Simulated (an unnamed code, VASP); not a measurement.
## One calculation of HfO2, two programs

```
Hf O
1.0
     2.98300    0.00000    0.00000
    -1.49150    2.58335    0.00000
     0.00000    0.00000   32.00000
Hf O
1 2
Direct
  0.00000 0.00000 0.50000
  0.33333 0.66667 0.53042
  0.66667 0.33333 0.46958
```

Alike in both runs: task single point; functional PBE; dispersion D3(BJ); k mesh 9 × 9 × 1; occupations gaussian, width 0.02 eV; no spin polarisation.

```csv
,VASP,unnamed code
version,VASP 6.6.1,unnamed code
potentials or method,"VASP PAW PBE potentials, release 64 (Hf_pv, O), cutoff 520 eV","scalar-relativistic, plane waves, PAW"
valence electrons in the cell,22,38
```

```csv
,VASP,unnamed code,unnamed code less VASP
gap on the k mesh at the Fermi level (eV),5.36,5.29,-0.079
least direct gap on the mesh (eV),5.69,5.62,-0.069
rms of the force components (eV/Å),1.307,1.433,+0.1259
```

Atom by atom the forces differ by 0.126 eV/Å (rms over components). VASP's potentials hold 22 valence electrons a cell and the unnamed code's 38, so a difference there can come from the potentials and not from the codes.

Neither program's run includes spin-orbit coupling.

Cost of the runs:

- unnamed code: 5.1 s of wall time on 1 thread of an Arm Neoverse V2, started by `dft run input.yaml --threads 1 --pin off --max-ram 3072MiB --backend cpu --events-out ev --progress --plain --runs-dir out`.

Each time is that of a single run on a shared host, so it is rough. A run may also have computed things that aren't shown. The unnamed code was a development build.
